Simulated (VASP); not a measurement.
The system is Be2H3O.

```
Be H O
1.0
     2.07953   -3.49238    0.00000
     2.07953    3.49238    0.00000
     0.00000    0.00000    3.22674
Be H O
2 3 1
Direct
  0.50000 0.00000 0.50000
  0.00000 0.50000 0.50000
  0.66109 0.33891 0.00000
  0.33891 0.66109 0.00000
  0.50000 0.50000 0.50000
  0.00000 0.00000 0.00000
```

The cell was generated, and may not be a known phase.

* Program: VASP 6.6.1
* Task: relaxation of cell and atoms
* Functional: PBE
* Potentials or basis: VASP PAW PBE potentials, release 64 (Be, H, O)
* Cutoff: 600 eV
* k mesh: 5 × 5 × 5
* Occupations: gaussian, width 0.2 eV
* Spin: no spin polarisation

At the start: pressure -20.9 GPa; volume 7.81 Å³/atom.

Question: Where does the relaxation end?

Answer: Over 12 steps the energy falls by 490.8 meV/atom and the volume is 5.21 Å³/atom (-33.3 %); space group Cmmm (No. 65, to 0.1 Å) before and after.

Step by step:
| step | energy change (eV) | largest force (eV/Å) | pressure (GPa) | volume (Å³) |
| --- | --- | --- | --- | --- |
| 1 | 0.0000 | 0.4534 | -20.92 | 46.87 |
| 2 | -1.5327 | 0.3057 | -17.77 | 40.16 |
| 3 | -0.0684 | 2.3444 | 89.41 | 22.71 |
| 4 | -2.5836 | 0.1960 | -8.20 | 34.25 |
| 5 | -2.7586 | 0.8064 | 10.66 | 29.64 |
| 6 | -2.8078 | 0.5719 | 2.32 | 31.25 |
| 7 | -2.8094 | 0.6115 | 3.64 | 30.96 |
| 8 | -2.8957 | 0.5007 | 1.40 | 31.24 |
| 9 | -2.9105 | 0.4184 | 0.48 | 31.39 |
| 10 | -2.9372 | 0.1858 | -0.99 | 31.56 |
| 11 | -2.9419 | 0.0385 | -1.78 | 31.65 |
| 12 | -2.9447 | 0.0017 | -0.12 | 31.24 |

Final structure:
```
Be H O
1.0
     2.18960   -2.90001    0.00000
     2.18960    2.90001    0.00000
     0.00000    0.00000    2.45991
Be H O
2 3 1
Direct
  0.50000 0.00000 0.50000
  0.00000 0.50000 0.50000
  0.64557 0.35443 0.00000
  0.35443 0.64557 0.00000
  0.50000 0.50000 0.50000
  0.00000 0.00000 0.00000
```

Caveat: the k points lie up to 0.51 Å⁻¹ apart in the final cell, too coarse for converged energies and pressures of a metal; the volume moved by over 15 % at a fixed basis, so the end points are rough; an odd number of electrons without spin polarisation forces a metal; a magnetic or distorted state may lie lower.

Time and hardware: the PBE cell relaxation behind this (6 atoms in its input) took 3.3 min (wall time) on one MPI rank of Intel Xeon 8481C. Command: `mpirun -np 1 vasp_std > vasp.out`. The host was shared, so the time is rough.
